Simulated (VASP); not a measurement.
# Fe (I4/mmm) in VASP: notebook

Fe is run at these levels: BLYP; tasks: single point.

Program: VASP 6.6.1. These are calculated values, not measurements. Logs are shortened: lines on timing, memory, paths and dates and some standing lists are left out, and cuts for length are marked.

### 1 The cell of the first run

The structure is tetragonal, space group I4/mmm (No. 139). The conventional cell has a = 2.484 Å, b = 2.484 Å, c = 3.809 Å, α = 90.00°, β = 90.00°, γ = 90.00°. Within 3.3 Å of Fe (site symmetry 4/mmm) lie 12 Fe at 2.48 to 2.59 Å.

### 2 Single point, BLYP, collinear spin, antiferromagnetic start (11.75 Å³/atom)

Input file INCAR:

```
SYSTEM = Fe
PREC = Accurate ; ENCUT = 600
EDIFF = 1E-6 ; ISMEAR = -1
SIGMA = 0.05 ; LREAL = .False.
LASPH = .True. ; NELM = 200
ALGO = Normal ; ISIF = 2
LWAVE = .False. ; LCHARG = .True.
ISPIN = 2 ; MAGMOM = 1.626 -1.626
LORBIT = 11 ; LMAXMIX = 4
GGA = B5 ; ALDAX = 1.0
AGGAX = 1.0 ; AGGAC = 1.0
ALDAC = 0.0 ; LELF = .True.
LVHAR = .True. ; NBANDS = 19
GGA_COMPAT = .False.
```

Input file KPOINTS:

```
regular mesh
0
Gamma
  14 14 10
  0 0 0
```

Input file POSCAR:

```
Fe
1.0
    2.4840793951      0.0000000000      0.0000000000
    0.0000000000      2.4840793951      0.0000000000
    0.0000000000      0.0000000000      3.8090011651
Fe
2
Direct
    0.0000000000      1.0000000000      0.0000000000
    0.5000000000      0.5000000000      0.5000000000
```

Potentials or basis: VASP PAW PBE potentials, release 64 (Fe).

Launch:

```bash
$ cat potpaw_PBE.64/Fe/POTCAR > POTCAR
$ mpirun -np 1 vasp_std > vasp.out
```

OUTCAR:

```text
SYSTEM = Fe
   PREC = Accurate
   ENCUT = 600
   EDIFF = 1E-6
   ISMEAR = -1
   LREAL = .False.
   LASPH = .True.
   NELM = 200
   ISIF = 2
   ISPIN = 2
   LORBIT = 11
   GGA = B5

 ion  position               nearest neighbor table
   1  0.000  0.000  0.000-   2 2.59   2 2.59   2 2.59   2 2.59   2 2.59   2 2.59   2 2.59   2 2.59

   2  0.500  0.500  0.500-   1 2.59   1 2.59   1 2.59   1 2.59   1 2.59   1 2.59   1 2.59   1 2.59

  LATTYP: Found a simple tetragonal cell.
 ALAT       =     2.4840793951
 C/A-ratio  =     1.5333653073

  Lattice vectors:

 A1 = (   2.4840793951,   0.0000000000,   0.0000000000)
 A2 = (   0.0000000000,   2.4840793951,   0.0000000000)
 A3 = (   0.0000000000,   0.0000000000,   3.8090011651)

Analysis of symmetry for initial positions (statically):
=====================================================================
 Subroutine PRICEL returns following result:

  LATTYP: Found a body centered tetragonal cell.
 ALAT       =     2.4840793951
 C/A-ratio  =     1.5333653073
[... 12 lines left out ...]
 Subroutine GETGRP returns: Found 16 space group operations
 (whereof 16 operations were pure point group operations)
 out of a pool of 16 trial point group operations.

The static configuration has the point symmetry D_4h.

Analysis of symmetry for dynamics (positions and initial velocities):
=====================================================================
 Subroutine PRICEL returns following result:

  LATTYP: Found a body centered tetragonal cell.
 ALAT       =     2.4840793951
 C/A-ratio  =     1.5333653073
[... 12 lines left out ...]
 Subroutine GETGRP returns: Found 16 space group operations
 (whereof 16 operations were pure point group operations)
 out of a pool of 16 trial point group operations.

The dynamic configuration has the point symmetry D_4h.

Analysis of structural, dynamic, and magnetic symmetry:
=====================================================================
 Subroutine PRICEL returns following result:

  LATTYP: Found a body centered tetragonal cell.
 ALAT       =     2.4840793951
 C/A-ratio  =     1.5333653073
[... 12 lines left out ...]
 Subroutine GETGRP returns: Found 16 space group operations
 (whereof 16 operations were pure point group operations)
 out of a pool of 16 trial point group operations.

The overall configuration has the point symmetry D_4h.

 Subroutine INISYM returns: Found 16 space group operations
 (whereof 16 operations are pure point group operations),
 and found     2 'primitive' translations

----------------------------------------------------------------------------------------

                                     Primitive cell

  volume of cell :      11.7520

  direct lattice vectors                    reciprocal lattice vectors
     1.242039698 -1.242039698 -1.904500583     0.402563623  0.000000000 -0.262536018
    -1.242039698  1.242039698 -1.904500583     0.000000000  0.402563623 -0.262536018
     1.242039698  1.242039698  1.904500583     0.402563623  0.402563623  0.000000000

  length of vectors
     2.590839186  2.590839186  2.590839186     0.480606524  0.480606524  0.569310935

  position of ions in fractional coordinates (direct lattice)
     0.000000000  0.000000000  0.000000000

  ion indices of the primitive-cell ions
   primitive index   ion index
                 1           1

----------------------------------------------------------------------------------------

 KPOINTS: regular mesh

Automatic generation of k-mesh.
 Grid dimensions read from file:
 generate k-points for:   14   14   10

 Generating k-lattice:

  Cartesian coordinates                     Fractional coordinates (reciprocal lattice)
     0.028754544  0.000000000  0.000000000     0.071428571  0.000000000  0.000000000
     0.000000000  0.028754544  0.000000000     0.000000000  0.071428571  0.000000000
     0.000000000  0.000000000  0.026253602     0.000000000  0.000000000  0.100000000

  Length of vectors
     0.028754544  0.028754544  0.026253602

  Shift w.r.t. Gamma in fractional coordinates (k-lattice)
     0.000000000  0.000000000  0.000000000

 Subroutine IBZKPT returns following result:
 ===========================================

 Found    216 irreducible k-points:

 Following reciprocal coordinates:
            Coordinates               Weight
  0.000000  0.000000  0.000000      1.000000
  0.071429  0.000000  0.000000      4.000000
  0.142857  0.000000  0.000000      4.000000
  0.214286  0.000000  0.000000      4.000000
  0.285714  0.000000  0.000000      4.000000
  0.357143  0.000000  0.000000      4.000000
[... 16 lines left out ...]
  0.285714  0.214286  0.000000      8.000000
  0.357143  0.214286  0.000000      8.000000
 [... further k-points ...]
   k-points           NKPTS =    216   k-points in BZ     NKDIM =    216   number of bands    NBANDS=     19
   number of dos      NEDOS =    301   number of ions     NIONS =      2
   total plane-waves  NPLWV =  12000
   dimension x,y,z NGX =    20 NGY =   20 NGZ =   30
   dimension x,y,z NGXF=    40 NGYF=   40 NGZF=   60
   ions per type =               2
   NGX,Y,Z   is equivalent  to a cutoff of  13.38, 13.38, 13.09 a.u.
   NGXF,Y,Z  is equivalent  to a cutoff of  26.77, 26.77, 26.19 a.u.
 SYSTEM =  Fe
   PREC   = accura    normal or accurate (medium, high low for compatibility)
   ISTART =      0    job   : 0-new  1-cont  2-samecut
   ICHARG =      2    charge: 1-file 2-atom 10-const
   ISPIN  =      2    spin polarized calculation?
   LNONCOLLINEAR =      F non collinear calculations
   LSORBIT =      F    spin-orbit coupling
   LASPH  =      T    aspherical Exc in radial PAW
   ENCUT  =  600.0 eV  44.10 Ry    6.64 a.u.   4.96  4.96  7.61*2*pi/ulx,y,z
   NELM   =    200;   NELMIN=  2; NELMDL= -5     # of ELM steps
   EDIFF  = 0.1E-05   stopping-criterion for ELM
   LREAL  =      F    real-space projection
   EDIFFG = 0.1E-04   stopping-criterion for IOM
   NSW    =      0    number of steps for IOM
   IBRION =     -1    ionic relax: 0-MD 1-quasi-New 2-CG
   NFREE  =      0    steps in history (QN), initial steepest desc. (CG)
   ISIF   =      2    stress and relaxation
   ISYM   =      2    0-nonsym 1-usesym 2-fastsym
   POTIM  = 0.5000    time-step for ionic-motion
   TEBEG  =    0.0;   TEEND  =   0.0 temperature during run
   PSTRESS=    0.0 pullay stress
   NELECT =      16.0000    total number of electrons
   NUPDOWN=      -1.0000    fix difference up-down
   EMIN   =  10.00;   EMAX   =-10.00  energy-range for DOS
   EFERMI =   0.00;   METHOD = LEGACY
   ISMEAR =    -1;   SIGMA  =   0.05  broadening in eV -4-tet -1-fermi 0-gaus
   EFERMI_NEDOS =   21; number of points for ismear=-14 and -15
   IALGO  =     38    algorithm
   IMIX   =      4    mixing-type and parameters
     AMIX     =   0.40;   BMIX     =  1.00
     AMIX_MAG =   1.60;   BMIX_MAG =  1.00
  volume/ion in A,a.u.               =      11.75        79.31
  Fermi-wavevector in a.u.,A,eV,Ry     =   1.440127  2.721446 28.218020  2.073966
  Thomas-Fermi vector in A             =   2.558906
   LORBIT       =     11    0 simple, 1 ext, 2 COOP (PROOUT), +10 PAW based schemes
   GGA     = B5    functional components
   LHFCALC =     F    Hartree Fock is set to
   AEXX    =    0.0000 exact exchange contribution
   IVDW    =     0    specifies the selected vdW correction
   LEPSILON=     F    determine dielectric tensor
   LRPA    =     F    only Hartree local field effects (RPA)
 spin polarized calculation
  energy-cutoff  :      600.00
  volume of cell :       23.50
 maximum number of plane-waves:       802
 NGX is ok and might be reduce to    20

 number of electron      16.0000005 magnetization      -0.0000000

 number of electron      16.0000005 magnetization       0.0000000

 Free energy of the ion-electron system (eV)
  ---------------------------------------------------
  ext. energy  EPLUGINS =         0.00000000
  ---------------------------------------------------
  free energy    TOTEN  =       -14.12678737 eV

  energy without entropy =      -14.10249674  energy(sigma->0) =      -14.11464206

 E-fermi :   6.1826     XC(G=0): -12.3366

 val. band max:        6.1798703891   @ k =   0.2143   0.1429   0.3000
 cond. band min:       6.1835023080   @ k =   0.3571   0.2857   0.5000
 fundamental gap:      0.0036319189
 Fermi energy:         6.1825850786

 spin component 1

 k-point     1 :       0.0000    0.0000    0.0000
  band No.  band energies     occupation
      1      -2.0351      1.00000
      2       1.7200      1.00000
      3       2.3905      1.00000
      4       4.3086      1.00000
      5       4.4762      1.00000
      6       4.4762      1.00000
[... 517 lines left out ...]
     18      25.7076      0.00000
     19      28.0003      0.00000

 [... further k-points ...]

 spin component 2

 k-point     1 :       0.0000    0.0000    0.0000
  band No.  band energies     occupation
      1      -2.0351      1.00000
      2       1.7200      1.00000
      3       2.3905      1.00000
      4       4.3086      1.00000
      5       4.4762      1.00000
      6       4.4762      1.00000
[... 517 lines left out ...]
     18      25.7076      0.00000
     19      28.0003      0.00000

 [... further k-points ...]

------------------------ aborting loop because EDIFF is reached ----------------------------------------

  FORCE on cell =-STRESS in cart. coord.  units (eV):
  Direction    XX          YY          ZZ          XY          YZ          ZX
  --------------------------------------------------------------------------------------
  -------------------------------------------------------------------------------------
  Total       -0.9965806     -0.9965806     -0.7273975      0.0000000      0.0000000      0.0000000
  in kB      -67.9330257    -67.9330257    -49.5838616      0.0000000      0.0000000      0.0000000
  external PRESSURE =     -61.8166376 kB  Pullay stress =       0.0000000 kB

 VOLUME and BASIS-vectors are now :
 -----------------------------------------------------------------------------
  energy-cutoff  :      600.00
  volume of cell :       23.50
      direct lattice vectors                 reciprocal lattice vectors
     2.484079395  0.000000000  0.000000000     0.402563623  0.000000000  0.000000000
     0.000000000  2.484079395  0.000000000     0.000000000  0.402563623  0.000000000
     0.000000000  0.000000000  3.809001165     0.000000000  0.000000000  0.262536018

 POSITION                                       TOTAL-FORCE (eV/Angst)
 -----------------------------------------------------------------------------------
      0.00000      0.00000      0.00000         0.000000      0.000000      0.000000
      1.24204      1.24204      1.90450        -0.000000     -0.000000     -0.000000
 -----------------------------------------------------------------------------------
    total drift:                               -0.000000      0.000000      0.000000

  FREE ENERGIE OF THE ION-ELECTRON SYSTEM (eV)
  ---------------------------------------------------
  free  energy   TOTEN  =       -14.1267873738 eV

  energy  without entropy=      -14.1024967370  energy(sigma->0) =      -14.11464206

 total charge

# of ion       s       p       d       tot
------------------------------------------
    1        0.479   0.507   6.250   7.236
    2        0.479   0.507   6.250   7.236
--------------------------------------------------
tot          0.959   1.013  12.501  14.472

 magnetization (x)

# of ion       s       p       d       tot
------------------------------------------
    1        0.019   0.035   1.718   1.772
    2       -0.019  -0.035  -1.718  -1.772
--------------------------------------------------
tot          0.000   0.000   0.000   0.000
```

It took 4.4 min on 1 thread of Oxide Virtual Turin-like, shared host; peak memory 0.24 GiB.

What came out:

```yaml
Free_energy: -14.1268 eV
Pressure: -6.2 GPa
Band_gap_on_the_k_mesh: zero (filled and empty bands overlap)
Net_moment: 0.00 μB per cell
Site_moments: Fe +1.77, -1.77 μB
Valence_electrons_inside_the_program's_atomic_spheres: Fe 7.24
```

Caveat: the cell stands under tension; the antiferromagnetic order is the one typed at the start, and another may lie lower; the PAW data sets were made with another functional, which shifts forces and pressure a little.

### 3 Single point, BLYP, collinear spin, antiferromagnetic start (12.20 Å³/atom)

This run uses another cell than the first one, of 12.20 Å³/atom.

Input file INCAR:

```
AGGAC = 1.0 ; AGGAX = 1.0
ALDAC = 0.0 ; ALDAX = 1.0
ALGO = Normal ; EDIFF = 1E-6
ENCUT = 600 ; GGA = B5
GGA_COMPAT = F ; ISIF = 2
ISMEAR = -1 ; ISPIN = 2
LASPH = T ; LCHARG = T
LELF = T ; LMAXMIX = 4
LORBIT = 11 ; LREAL = F
LVHAR = T ; LWAVE = F
MAGMOM = 1.626 -1.626 ; NBANDS = 19
NELM = 200 ; PREC = Accurate
SIGMA = 0.05
```

Input file KPOINTS:

```
k-points
0
Gamma
  14 14 10
```

Input file POSCAR:

```
Fe
1.0
    2.5155267765      0.0000000000      0.0000000000
    0.0000000000      2.5155267765      0.0000000000
    0.0000000000      0.0000000000      3.8572214888
Fe
2
Direct
    0.0000000000      1.0000000000      0.0000000000
    0.5000000000      0.5000000000      0.5000000000
```

Potentials or basis: VASP PAW PBE potentials, release 64 (Fe).

Launch:

```bash
$ cat potpaw_PBE.64/Fe/POTCAR > POTCAR
$ mpirun -np 1 vasp_std > vasp.out
```

Wall time 4 min (1 thread of Oxide Virtual Turin-like, shared host); peak memory 0.24 GiB.

It converged, with:

```
Free energy                                           : -14.0797 eV
Pressure                                              : -10.6 GPa
Band gap on the k mesh                                : zero (filled and empty bands overlap)
Net moment                                            : 0.00 μB per cell
Site moments                                          : Fe +1.91, -1.91 μB
Valence electrons inside the program's atomic spheres : Fe 7.17
```

Stress tensor (GPa, compression positive):
```
-11.70   0.00   0.00
  0.00 -11.70   0.00
  0.00   0.00  -8.33
```

Levels at points of the mesh, in eV from the Fermi level:
Spin up:
| k point | band 4 | band 5 | band 6 | band 7 | band 8 | band 9 | band 10 | band 11 | band 12 | band 13 |
| --- | --- | --- | --- | --- | --- | --- | --- | --- | --- | --- |
| (0.00, 0.00, 0.00) | -1.77 | -1.73 | -1.73 | -1.00 | -0.59 | 1.06 | 1.06 | 1.51 | 1.56 | 8.46 |
| (0.50, 0.00, 0.00) | -2.77 | -1.88 | -1.80 | -1.43 | -1.22 | 0.40 | 0.73 | 1.69 | 2.81 | 10.80 |
| (0.50, 0.50, 0.00) | -3.72 | 0.07 | 0.25 | 0.66 | 0.66 | 0.93 | 1.57 | 3.28 | 3.28 | 10.35 |
| (0.00, 0.00, 0.50) | -2.24 | -2.19 | -1.41 | -1.41 | -0.97 | -0.67 | 0.48 | 0.48 | 1.48 | 17.23 |
| (0.50, 0.00, 0.50) | -2.08 | -1.54 | -1.40 | 0.10 | 0.17 | 0.25 | 0.80 | 0.98 | 1.05 | 6.52 |
| (0.50, 0.50, 0.50) | -2.51 | -1.52 | -1.52 | -1.38 | 0.25 | 0.37 | 1.57 | 8.00 | 8.00 | 8.11 |
Spin down:
| k point | band 4 | band 5 | band 6 | band 7 | band 8 | band 9 | band 10 | band 11 | band 12 | band 13 |
| --- | --- | --- | --- | --- | --- | --- | --- | --- | --- | --- |
| (0.00, 0.00, 0.00) | -1.77 | -1.73 | -1.73 | -1.00 | -0.59 | 1.06 | 1.06 | 1.51 | 1.56 | 8.46 |
| (0.50, 0.00, 0.00) | -2.77 | -1.88 | -1.80 | -1.43 | -1.22 | 0.40 | 0.73 | 1.69 | 2.81 | 10.80 |
| (0.50, 0.50, 0.00) | -3.72 | 0.07 | 0.25 | 0.66 | 0.66 | 0.93 | 1.57 | 3.28 | 3.28 | 10.35 |
| (0.00, 0.00, 0.50) | -2.24 | -2.19 | -1.41 | -1.41 | -0.97 | -0.67 | 0.48 | 0.48 | 1.48 | 17.23 |
| (0.50, 0.00, 0.50) | -2.08 | -1.54 | -1.40 | 0.10 | 0.17 | 0.25 | 0.80 | 0.98 | 1.05 | 6.52 |
| (0.50, 0.50, 0.50) | -2.51 | -1.52 | -1.52 | -1.38 | 0.25 | 0.37 | 1.57 | 8.00 | 8.00 | 8.11 |

Caveat: the cell stands under tension; the antiferromagnetic order is the one typed at the start, and another may lie lower; the PAW data sets were made with another functional, which shifts forces and pressure a little.

### 4 Single point, BLYP, collinear spin, antiferromagnetic start (12.66 Å³/atom)

This run uses another cell than the first one, of 12.66 Å³/atom.

Input file INCAR:

```
SYSTEM = Fe
AGGAC = 1.0 ; AGGAX = 1.0
ALDAC = 0.0 ; ALDAX = 1.0
ALGO = Normal ; EDIFF = 1E-6
ENCUT = 600 ; GGA = B5
GGA_COMPAT = .False. ; ISIF = 2
ISMEAR = -1 ; ISPIN = 2
LASPH = .True. ; LCHARG = .False.
LMAXMIX = 4 ; LORBIT = 11
LREAL = .False. ; LWAVE = .False.
MAGMOM = 1.626 -1.626 ; NBANDS = 19
NELM = 200 ; PREC = Accurate
SIGMA = 0.05
```

Input file KPOINTS:

```
k-points
0
Gamma
  14 14 10
  0 0 0
```

Input file POSCAR:

```
Fe
1.0
    2.5462069560      0.0000000000      0.0000000000
    0.0000000000      2.5462069560      0.0000000000
    0.0000000000      0.0000000000      3.9042654116
Fe
2
Direct
    0.0000000000      1.0000000000      0.0000000000
    0.5000000000      0.5000000000      0.5000000000
```

Launch:

```bash
$ cat potpaw_PBE.64/Fe/POTCAR > POTCAR
$ mpirun -np 1 vasp_std > vasp.out
```

It took 3.4 min on 1 thread of Oxide Virtual Turin-like, shared host; peak memory 0.24 GiB.

It converged, with:

```yaml
Free_energy: -14.0118 eV
Pressure: -13.4 GPa
Band_gap_on_the_k_mesh: zero (filled and empty bands overlap)
Net_moment: 0.00 μB per cell
Site_moments: Fe +2.07, -2.07 μB
Valence_electrons_inside_the_program's_atomic_spheres: Fe 7.11
```

Stress tensor (GPa, compression positive):
```
-14.78   0.00   0.00
  0.00 -14.78   0.00
  0.00   0.00 -10.77
```

Levels at points of the mesh, in eV from the Fermi level:
Spin up:
| k point | band 6 | band 7 | band 8 | band 9 | band 10 | band 11 |
| --- | --- | --- | --- | --- | --- | --- |
| (0.00, 0.00, 0.00) | -1.65 | -1.09 | -0.58 | 1.04 | 1.04 | 1.48 |
| (0.50, 0.00, 0.00) | -1.67 | -1.31 | -1.29 | 0.47 | 0.76 | 1.48 |
| (0.50, 0.50, 0.00) | 0.08 | 0.62 | 0.62 | 0.94 | 1.60 | 3.15 |
| (0.00, 0.00, 0.50) | -1.50 | -1.50 | -1.06 | -0.57 | 0.53 | 0.53 |
| (0.50, 0.00, 0.50) | -1.28 | 0.07 | 0.14 | 0.14 | 0.82 | 0.99 |
| (0.50, 0.50, 0.50) | -1.41 | -1.41 | 0.08 | 0.43 | 1.60 | 7.72 |
Spin down:
| k point | band 5 | band 6 | band 7 | band 8 | band 9 | band 10 | band 11 | band 12 |
| --- | --- | --- | --- | --- | --- | --- | --- | --- |
| (0.00, 0.00, 0.00) | -1.77 | -1.65 | -1.09 | -0.58 | 1.04 | 1.04 | 1.48 | 1.53 |
| (0.50, 0.00, 0.00) | -1.92 | -1.67 | -1.31 | -1.29 | 0.47 | 0.76 | 1.48 | 2.75 |
| (0.50, 0.50, 0.00) | -0.02 | 0.08 | 0.62 | 0.62 | 0.94 | 1.60 | 3.15 | 3.15 |
| (0.00, 0.00, 0.50) | -2.05 | -1.50 | -1.50 | -1.06 | -0.57 | 0.53 | 0.53 | 1.50 |
| (0.50, 0.00, 0.50) | -1.59 | -1.28 | 0.07 | 0.14 | 0.14 | 0.82 | 0.99 | 1.05 |
| (0.50, 0.50, 0.50) | -1.49 | -1.41 | -1.41 | 0.08 | 0.43 | 1.60 | 7.72 | 7.72 |

Caveat: the cell stands under tension; the antiferromagnetic order is the one typed at the start, and another may lie lower; the PAW data sets were made with another functional, which shifts forces and pressure a little.

### 5 Overview

```tsv
cell	gap on the mesh (eV)	pressure (GPa)	moment (μB)
a = 2.484, b = 2.484, c = 3.809 Å, 2 atoms	none	-6.2	0.00
a = 2.516, b = 2.516, c = 3.857 Å, 2 atoms	none	-10.6	0.00
a = 2.546, b = 2.546, c = 3.904 Å, 2 atoms	none	-13.4	0.00
```

Alike in all rows: task single point; level BLYP; potentials or basis VASP PAW PBE potentials, release 64 (Fe); spin collinear, antiferromagnetic start; k mesh 14 × 14 × 10; cutoff (eV) 600; smearing fermi-dirac 0.05 eV.

Caveats: the cell stands under tension; the antiferromagnetic order is the one typed at the start, and another may lie lower; the PAW data sets were made with another functional, which shifts forces and pressure a little.

Absolute energies hang on the potentials; compare differences alone.
